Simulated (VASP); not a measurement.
# Zn2CdSe3 (P4/mmm) in VASP: a series of runs

Zn2CdSe3 is run at these levels: PBE; tasks: single point, relaxation of cell and atoms.

Everything below comes from runs of VASP 6.6.1. Logs are shortened: lines on timing, memory, paths and dates and some standing lists are left out, and cuts for length are marked.

## 1. The cell of the first run

Symmetry: P4/mmm, No. 123, tetragonal system. Conventional cell: a = 5.333 Å, b = 5.333 Å, c = 9.604 Å, α = 90.00°, β = 90.00°, γ = 90.00°. Zn (site symmetry 4mm) has 1 Se at 2.24 Å and 1 Cd at 2.56 Å within 3.0 Å. Within 3.4 Å of Cd (site symmetry 4/mmm) lie 2 Zn at 2.56 Å and 4 Se at 2.67 Å. Within 3.5 Å of Se (site symmetry mmm) lie 2 Cd at 2.67 Å. Se (site symmetry 4/mmm) has 2 Zn at 2.24 Å within 3.0 Å.

The cell was generated, and may not be a known phase.

## 2. Single point, PBE

File INCAR:

```
PREC     = Accurate       # precision mode
ENCUT    = 500            # plane-wave cutoff, eV
EDIFF    = 1E-6           # SCF threshold, eV
ISMEAR   = 0              # smearing method
SIGMA    = 0.15           # smearing width, eV
LREAL    = False          # projectors in reciprocal space
LASPH    = True           # aspherical terms in the spheres
NELM     = 120            # most SCF steps
ALGO     = Normal         # electronic algorithm
ISIF     = 2              # what is computed and relaxed
LWAVE    = False          # write WAVECAR
LCHARG   = False          # write CHGCAR
GGA      = PE             # functional
NBANDS   = 36             # bands
GGA_COMPAT= False
```

File KPOINTS:

```
Automatic mesh
0
Gamma
  3 3 2
```

File POSCAR:

```
Zn2CdSe3
1.0
    5.3333969132      0.0000000000      0.0000000000
    0.0000000000      5.3333969132      0.0000000000
    0.0000000000      0.0000000000      9.6035185954
Zn Cd Se
2 1 3
Direct
    0.0000000000      0.0000000000      0.7335569562
    0.0000000000      0.0000000000      0.2664430438
    0.0000000000      0.0000000000      0.0000000000
    0.0000000000      0.5000000000      0.0000000000
    0.5000000000      0.0000000000      0.0000000000
    0.0000000000      0.0000000000      0.5000000000
```

Potentials or basis: VASP PAW PBE potentials, release 64 (Zn, Cd, Se).

Started as:

```console
cat potpaw_PBE.64/Zn/POTCAR potpaw_PBE.64/Cd/POTCAR potpaw_PBE.64/Se/POTCAR > POTCAR
mpirun -np 1 vasp_std > vasp.out
```

OUTCAR:

```text
PREC = Accurate
   ENCUT = 500
   EDIFF = 1E-6
   ISMEAR = 0
   LREAL = False
   LASPH = True
   NELM = 120
   ISIF = 2
   GGA = PE

 ion  position               nearest neighbor table
   1  0.000  0.000  0.734-   6 2.24   3 2.56
   2  0.000  0.000  0.266-   6 2.24   3 2.56
   3  0.000  0.000  0.000-   1 2.56   2 2.56   4 2.67   5 2.67   4 2.67   5 2.67
   4  0.000  0.500  0.000-   3 2.67   3 2.67
   5  0.500  0.000  0.000-   3 2.67   3 2.67
   6  0.000  0.000  0.500-   1 2.24   2 2.24

  LATTYP: Found a simple tetragonal cell.
 ALAT       =     5.3333969132
 C/A-ratio  =     1.8006382708

  Lattice vectors:

 A1 = (   5.3333969132,   0.0000000000,   0.0000000000)
 A2 = (   0.0000000000,   5.3333969132,   0.0000000000)
 A3 = (   0.0000000000,   0.0000000000,   9.6035185954)

Analysis of symmetry for initial positions (statically):
=====================================================================
 Subroutine PRICEL returns:
 Original cell was already a primitive cell.

 Routine SETGRP: Setting up the symmetry group for a
 simple tetragonal supercell.

 Subroutine GETGRP returns: Found 16 space group operations
 (whereof 16 operations were pure point group operations)
 out of a pool of 16 trial point group operations.

The static configuration has the point symmetry D_4h.

Analysis of symmetry for dynamics (positions and initial velocities):
=====================================================================
 Subroutine PRICEL returns:
 Original cell was already a primitive cell.

 Routine SETGRP: Setting up the symmetry group for a
 simple tetragonal supercell.

 Subroutine GETGRP returns: Found 16 space group operations
 (whereof 16 operations were pure point group operations)
 out of a pool of 16 trial point group operations.

The dynamic configuration has the point symmetry D_4h.

 Subroutine INISYM returns: Found 16 space group operations
 (whereof 16 operations are pure point group operations),
 and found     1 'primitive' translations

----------------------------------------------------------------------------------------

                                     Primitive cell

  volume of cell :     273.1733

  direct lattice vectors                    reciprocal lattice vectors
     5.333396913  0.000000000  0.000000000     0.187497765  0.000000000  0.000000000
     0.000000000  5.333396913  0.000000000     0.000000000  0.187497765  0.000000000
     0.000000000  0.000000000  9.603518595     0.000000000  0.000000000  0.104128501

  length of vectors
     5.333396913  5.333396913  9.603518595     0.187497765  0.187497765  0.104128501

  position of ions in fractional coordinates (direct lattice)
     0.000000000  0.000000000  0.733556956
     0.000000000  0.000000000  0.266443044
     0.000000000  0.000000000  0.000000000
     0.000000000  0.500000000  0.000000000
     0.500000000  0.000000000  0.000000000
     0.000000000  0.000000000  0.500000000

  ion indices of the primitive-cell ions
   primitive index   ion index
                 1           1
                 2           2
                 3           3
                 4           4
                 5           5
                 6           6

----------------------------------------------------------------------------------------

 KPOINTS: Automatic mesh

Automatic generation of k-mesh.
 Grid dimensions read from file:
 generate k-points for:    3    3    2

 Generating k-lattice:

  Cartesian coordinates                     Fractional coordinates (reciprocal lattice)
     0.062499255  0.000000000  0.000000000     0.333333333  0.000000000  0.000000000
     0.000000000  0.062499255  0.000000000     0.000000000  0.333333333  0.000000000
     0.000000000  0.000000000  0.052064251     0.000000000  0.000000000  0.500000000

  Length of vectors
     0.062499255  0.062499255  0.052064251

  Shift w.r.t. Gamma in fractional coordinates (k-lattice)
     0.000000000  0.000000000  0.000000000

 Subroutine IBZKPT returns following result:
 ===========================================

 Found      6 irreducible k-points:

 Following reciprocal coordinates:
            Coordinates               Weight
  0.000000  0.000000  0.000000      1.000000
  0.333333  0.000000  0.000000      4.000000
  0.333333  0.333333  0.000000      4.000000
  0.000000  0.000000  0.500000      1.000000
  0.333333  0.000000  0.500000      4.000000
  0.333333  0.333333  0.500000      4.000000
   k-points           NKPTS =      6   k-points in BZ     NKDIM =      6   number of bands    NBANDS=     36
   number of dos      NEDOS =    301   number of ions     NIONS =      6
   total plane-waves  NPLWV = 112000
   dimension x,y,z NGX =    40 NGY =   40 NGZ =   70
   dimension x,y,z NGXF=    80 NGYF=   80 NGZF=  140
   ions per type =               2   1   3
   NGX,Y,Z   is equivalent  to a cutoff of  12.47, 12.47, 12.12 a.u.
   NGXF,Y,Z  is equivalent  to a cutoff of  24.94, 24.94, 24.24 a.u.
 SYSTEM =  unknown system
   PREC   = accura    normal or accurate (medium, high low for compatibility)
   ISTART =      0    job   : 0-new  1-cont  2-samecut
   ICHARG =      2    charge: 1-file 2-atom 10-const
   ISPIN  =      1    spin polarized calculation?
   LNONCOLLINEAR =      F non collinear calculations
   LSORBIT =      F    spin-orbit coupling
   LASPH  =      T    aspherical Exc in radial PAW
   ENCUT  =  500.0 eV  36.75 Ry    6.06 a.u.   9.72  9.72 17.51*2*pi/ulx,y,z
   NELM   =    120;   NELMIN=  2; NELMDL= -5     # of ELM steps
   EDIFF  = 0.1E-05   stopping-criterion for ELM
   LREAL  =      F    real-space projection
   EDIFFG = 0.1E-04   stopping-criterion for IOM
   NSW    =      0    number of steps for IOM
   IBRION =     -1    ionic relax: 0-MD 1-quasi-New 2-CG
   NFREE  =      0    steps in history (QN), initial steepest desc. (CG)
   ISIF   =      2    stress and relaxation
   ISYM   =      2    0-nonsym 1-usesym 2-fastsym
   POTIM  = 0.5000    time-step for ionic-motion
   TEBEG  =    0.0;   TEEND  =   0.0 temperature during run
   PSTRESS=    0.0 pullay stress
   NELECT =      54.0000    total number of electrons
   NUPDOWN=      -1.0000    fix difference up-down
   EMIN   =  10.00;   EMAX   =-10.00  energy-range for DOS
   EFERMI =   0.00;   METHOD = LEGACY
   ISMEAR =     0;   SIGMA  =   0.15  broadening in eV -4-tet -1-fermi 0-gaus
   EFERMI_NEDOS =   21; number of points for ismear=-14 and -15
   IALGO  =     38    algorithm
   IMIX   =      4    mixing-type and parameters
     AMIX     =   0.40;   BMIX     =  1.00
     AMIX_MAG =   1.60;   BMIX_MAG =  1.00
  volume/ion in A,a.u.               =      45.53       307.24
  Fermi-wavevector in a.u.,A,eV,Ry     =   0.953660  1.802155 12.374043  0.909467
  Thomas-Fermi vector in A             =   2.082335
   LORBIT       =      0    0 simple, 1 ext, 2 COOP (PROOUT), +10 PAW based schemes
   GGA     = PE    functional components
   LHFCALC =     F    Hartree Fock is set to
   AEXX    =    0.0000 exact exchange contribution
   IVDW    =     0    specifies the selected vdW correction
   LEPSILON=     F    determine dielectric tensor
   LRPA    =     F    only Hartree local field effects (RPA)
 non-spin polarized calculation
 Gauss-broadening in eV      SIGMA  =   0.15
  energy-cutoff  :      500.00
  volume of cell :      273.17
 maximum number of plane-waves:      6980
 NGX is ok and might be reduce to    40

 number of electron      54.0000058 magnetization

 Free energy of the ion-electron system (eV)
  ---------------------------------------------------
  ext. energy  EPLUGINS =         0.00000000
  ---------------------------------------------------
  free energy    TOTEN  =       -10.59576125 eV

  energy without entropy =      -10.53832972  energy(sigma->0) =      -10.56704549

 E-fermi :  -1.8999     XC(G=0):  -6.3010

 val. band max:       -2.0121810199   @ k =   0.0000   0.0000   0.0000
 cond. band min:      -1.8149250320   @ k =   0.3333   0.3333   0.0000
 fundamental gap:      0.1972559879
 Fermi energy:        -1.8998641941

 k-point     1 :       0.0000    0.0000    0.0000
  band No.  band energies     occupation
      1     -14.2691      2.00000
      2     -13.7070      2.00000
      3     -13.6846      2.00000
      4     -10.7726      2.00000
      5     -10.4428      2.00000
      6     -10.4428      2.00000
[... 28 lines left out ...]
     35       3.8362      0.00000
     36       4.3397      0.00000

 k-point     2 :       0.3333    0.0000    0.0000
  band No.  band energies     occupation
      1     -14.0636      2.00000
      2     -13.6810      2.00000
      3     -13.6775      2.00000
      4     -10.8366      2.00000
      5     -10.4650      2.00000
      6     -10.4424      2.00000
[... 28 lines left out ...]
     35       4.2666      0.00000
     36       5.3001      0.00000

 k-point     3 :       0.3333    0.3333    0.0000
  band No.  band energies     occupation
      1     -13.8309      2.00000
      2     -13.6710      2.00000
      3     -13.6648      2.00000
      4     -10.8674      2.00000
      5     -10.5156      2.00000
      6     -10.4647      2.00000
[... 28 lines left out ...]
     35       4.5814      0.00000
     36       4.5901      0.00000

 k-point     4 :       0.0000    0.0000    0.5000
  band No.  band energies     occupation
      1     -14.2670      2.00000
      2     -13.7070      2.00000
      3     -13.6789      2.00000
      4     -10.8840      2.00000
      5     -10.4434      2.00000
      6     -10.4434      2.00000
[... 28 lines left out ...]
     35       2.9563      0.00000
     36       4.0597      0.00000

 k-point     5 :       0.3333    0.0000    0.5000
  band No.  band energies     occupation
      1     -14.0613      2.00000
      2     -13.6807      2.00000
      3     -13.6720      2.00000
      4     -10.9288      2.00000
      5     -10.4656      2.00000
      6     -10.4430      2.00000
[... 28 lines left out ...]
     35       3.4550      0.00000
     36       4.4737      0.00000

 k-point     6 :       0.3333    0.3333    0.5000
  band No.  band energies     occupation
      1     -13.8280      2.00000
      2     -13.6653      2.00000
      3     -13.6648      2.00000
      4     -10.9551      2.00000
      5     -10.5156      2.00000
      6     -10.4652      2.00000
[... 28 lines left out ...]
     35       3.5256      0.00000
     36       4.4185      0.00000

------------------------ aborting loop because EDIFF is reached ----------------------------------------

  FORCE on cell =-STRESS in cart. coord.  units (eV):
  Direction    XX          YY          ZZ          XY          YZ          ZX
  --------------------------------------------------------------------------------------
  -------------------------------------------------------------------------------------
  Total       -0.3311404     -0.3311404      0.5196241      0.0000000      0.0000000      0.0000000
  in kB       -1.9421583     -1.9421583      3.0476258      0.0000000      0.0000000      0.0000000
  external PRESSURE =      -0.2788969 kB  Pullay stress =       0.0000000 kB

 VOLUME and BASIS-vectors are now :
 -----------------------------------------------------------------------------
  energy-cutoff  :      500.00
  volume of cell :      273.17
      direct lattice vectors                 reciprocal lattice vectors
     5.333396913  0.000000000  0.000000000     0.187497765  0.000000000  0.000000000
     0.000000000  5.333396913  0.000000000     0.000000000  0.187497765  0.000000000
     0.000000000  0.000000000  9.603518595     0.000000000  0.000000000  0.104128501

 POSITION                                       TOTAL-FORCE (eV/Angst)
 -----------------------------------------------------------------------------------
      0.00000      0.00000      7.04473         0.000000     -0.000000      0.057386
      0.00000      0.00000      2.55879         0.000000      0.000000     -0.057386
      0.00000      0.00000      0.00000         0.000000     -0.000000      0.000000
      0.00000      2.66670      0.00000         0.000000     -0.000000      0.000000
      2.66670      0.00000      0.00000         0.000000     -0.000000      0.000000
      0.00000      0.00000      4.80176         0.000000     -0.000000      0.000000
 -----------------------------------------------------------------------------------
    total drift:                               -0.000000     -0.000000      0.000000

  FREE ENERGIE OF THE ION-ELECTRON SYSTEM (eV)
  ---------------------------------------------------
  free  energy   TOTEN  =       -10.5957612539 eV

  energy  without entropy=      -10.5383297168  energy(sigma->0) =      -10.56704549
```

It took 68 s on 1 thread of Intel Xeon 8481C, shared host; peak memory 0.36 GiB.

Results:

```yaml
Free_energy: -10.5958 eV
Pressure: 0.0 GPa
Largest_force: 0.057 eV/Å
Band_gap_on_the_k_mesh: zero (bands 27 and 28 overlap by 0.20 eV)
```

Forces in eV/Å, atoms in the order of the input:
```
Zn   0.000  0.000  0.057
Zn   0.000  0.000 -0.057
Cd   0.000  0.000  0.000
Se   0.000  0.000  0.000
Se   0.000  0.000  0.000
Se   0.000  0.000  0.000
```

Stress tensor (GPa, compression positive):
```
-0.19  0.00  0.00
 0.00 -0.19  0.00
 0.00  0.00  0.30
```

Caveat: the k points lie up to 0.39 Å⁻¹ apart; semilocal functionals underestimate gaps, and a narrow one can read as zero.

## 3. Relaxation of cell and atoms, PBE

This run uses another cell than the first one, of 23.97 Å³/atom.

File INCAR:

```
SYSTEM = Zn2CdSe3
ALGO = Normal
EDIFF = 1E-7
EDIFFG = -0.08
ENCUT = 500
GGA = PE
GGA_COMPAT = .FALSE.
IBRION = 2
ISIF = 3
ISMEAR = 0
LASPH = .TRUE.
LCHARG = .FALSE.
LREAL = .FALSE.
LWAVE = .FALSE.
NELM = 120
NELMIN = 4
NSW = 36
PREC = Accurate
SIGMA = 0.15
```

File KPOINTS:

```
k-points
0
G
  3 3 2
  0 0 0
```

File POSCAR:

```
Zn2CdSe3
1.0
    4.1125725900      0.0000000000      0.0000000000
    0.0000000000      4.1125725900      0.0000000000
    0.0000000000      0.0000000000      8.5049767600
Zn Cd Se
2 1 3
Direct
    0.5000000000      0.5000000000      0.8546546100
    0.5000000000      0.5000000000      0.1453453900
    0.0000000000      0.0000000000      0.5000000000
    0.5000000000      0.0000000000      0.5000000000
    0.0000000000      0.5000000000      0.5000000000
    0.5000000000      0.5000000000      0.5000000000
```

Potentials or basis: VASP PAW PBE potentials, release 64 (Zn, Cd, Se).

Started as:

```console
cat potpaw_PBE.64/Zn/POTCAR potpaw_PBE.64/Cd/POTCAR potpaw_PBE.64/Se/POTCAR > POTCAR
mpirun -np 1 vasp_std > vasp.out
```

Wall time 7.3 min (1 thread of Intel Xeon (Emerald Rapids), shared host); peak memory 0.25 GiB.

It converged, with:

| Property | Result |
| --- | --- |
| Free energy | -12.2026 eV |
| Relaxed volume | 38.69 Å³/atom |
| Relaxed cell | a = 5.499 Å, b = 5.499 Å, c = 7.676 Å, α = 90.00°, β = 90.00°, γ = 90.00° |
| Space group after relaxing (to 0.1 Å) | P4/mmm (No. 123) |
| Energy gained by relaxing | 3525.6 meV/atom |
| Ionic steps | 13 |
| Pressure after relaxing | 0.0 GPa |
| Largest force after relaxing | 0.060 eV/Å |
| Band gap on the k mesh | zero (bands 27 and 28 overlap by 0.60 eV) |

Forces in eV/Å, atoms in the order of the input:
```
Zn   0.000  0.000 -0.060
Zn   0.000  0.000  0.060
Cd   0.000  0.000  0.000
Se   0.000  0.000  0.000
Se   0.000  0.000  0.000
Se   0.000  0.000  0.000
```

The path:
| step | energy change (eV) | largest force (eV/Å) | pressure (GPa) | volume (Å³) |
| --- | --- | --- | --- | --- |
| 1 | 0.0000 | 0.5735 | 78.47 | 143.85 |
| 2 | -0.7060 | 0.6991 | -22.74 | 502.51 |
| 3 | -20.1252 | 0.8971 | -3.48 | 293.53 |
| 4 | -20.3148 | 0.9208 | -2.81 | 283.14 |
| 5 | -20.4871 | 0.9153 | -1.12 | 262.63 |
| 6 | -20.4880 | 0.9086 | -0.84 | 259.88 |
| 7 | -20.7517 | 0.8945 | -0.88 | 252.05 |
| 8 | -21.0503 | 0.6108 | -0.61 | 241.49 |
| 9 | -20.9147 | 0.9006 | 1.49 | 220.02 |
| 10 | -21.1473 | 0.2801 | -0.12 | 233.43 |
| 11 | -21.1494 | 0.1762 | 0.01 | 231.87 |
| 12 | -21.1494 | 0.2151 | -0.04 | 232.44 |
| 13 | -21.1538 | 0.0601 | 0.04 | 232.12 |

Final structure:
```
CELL_PARAMETERS angstrom
5.49888 0.00000 0.00000
0.00000 5.49888 0.00000
0.00000 0.00000 7.67639
ATOMIC_POSITIONS crystal
Zn 0.50000 0.50000 0.83632
Zn 0.50000 0.50000 0.16368
Cd 0.00000 0.00000 0.50000
Se 0.50000 0.00000 0.50000
Se 0.00000 0.50000 0.50000
Se 0.50000 0.50000 0.50000
```

Levels at points of the mesh, in eV from the Fermi level:
```
           k point  band 25  band 26  band 27  band 28  band 29  band 30
(0.00, 0.00, 0.00)    -1.59    -1.43    -1.10     2.06     2.76     2.76
(0.00, 0.00, 0.50)    -1.60    -1.39    -1.30    -0.56     2.07     2.07
```

Caveat: the k points lie up to 0.41 Å⁻¹ apart in the final cell, too coarse for converged energies and pressures of a metal; the volume moved by over 15 % at a fixed basis, so the end points are rough; semilocal functionals underestimate gaps, and a narrow one can read as zero; the relaxation stopped at a loose force limit of 0.08 eV/Å, so its end isn't a converged minimum.

The gap in the log of VASP goes by the Fermi energy; the results here count the filled bands.